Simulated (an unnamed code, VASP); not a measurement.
Hf8O15 in VASP and in the unnamed code

```
Hf O
1.0
     0.00000    5.03216    5.03216
     5.03216    0.00000    5.03216
     5.03216    5.03216    0.00000
Hf O
8 15
Direct
  0.00000 0.00000 0.00000
  0.00000 0.00000 0.50000
  0.00000 0.50000 0.00000
  0.00000 0.50000 0.50000
  0.50000 0.00000 0.00000
  0.50000 0.00000 0.50000
  0.50000 0.50000 0.00000
  0.50000 0.50000 0.50000
  0.37500 0.37500 0.87500
  0.37500 0.87500 0.37500
  0.37500 0.87500 0.87500
  0.87500 0.37500 0.37500
  0.87500 0.37500 0.87500
  0.87500 0.87500 0.37500
  0.87500 0.87500 0.87500
  0.12500 0.12500 0.12500
  0.12500 0.12500 0.62500
  0.12500 0.62500 0.12500
  0.12500 0.62500 0.62500
  0.62500 0.12500 0.12500
  0.62500 0.12500 0.62500
  0.62500 0.62500 0.12500
  0.62500 0.62500 0.62500
```

Alike in both runs: task electric field gradients; functional PBE; k mesh 4 × 4 × 4; occupations tetrahedron; collinear spin; Hubbard terms Hf d U = 5.0 eV.

```csv
,VASP,unnamed code
version,VASP 6.6.1,unnamed code
potentials or method,"VASP PAW PBE potentials, release 64 (Hf_pv, O)","plane-wave PAW, scalar-relativistic"
plane-wave cutoff (eV),520,420
valence electrons in the cell,170,298
```

```csv
,VASP,unnamed code,unnamed code less VASP
gap on the k mesh at the Fermi level (eV),1.70,2.08,+0.377
pressure (GPa),19.2,16.1,-3.13
rms of the force components (eV/Å),0.224,0.205,-0.0192
net moment per atom (μB),0.00,0.00,0.000
size of Vzz on the site where it differs most (V/Å²),82.8,100.4,+17.63
```

The programs project onto different local orbitals, so the same U acts differently, and such runs can settle in different states. Atom by atom the forces differ by 0.029 eV/Å (rms over components). VASP's potentials hold 170 valence electrons a cell and the unnamed code's 298, so a difference there can come from the potentials and not from the codes. The unnamed code's warnings: band table not solved further, seeded moment not kept, stability check not made, tetrahedron derivatives may miss energy slope.

Spin-orbit coupling is off throughout.

Run times:

|  | VASP | unnamed code |
| --- | --- | --- |
| wall time | not given | 162 s |
| run on | 4 cores (one MPI rank each) | 1 thread |
| processor | virtual AMD Turin | Arm Neoverse V2 |
| launch command | `mpirun -np 4 vasp_std > vasp.out` | `dft run input.yaml --threads 1 --pin off --max-ram 3072MiB --backend cpu --events-out ev --progress --plain --runs-dir out` |

Each time is that of a single run on a host shared with other jobs, which can slow it. A run may also have computed things that aren't shown. The unnamed code was a development build.
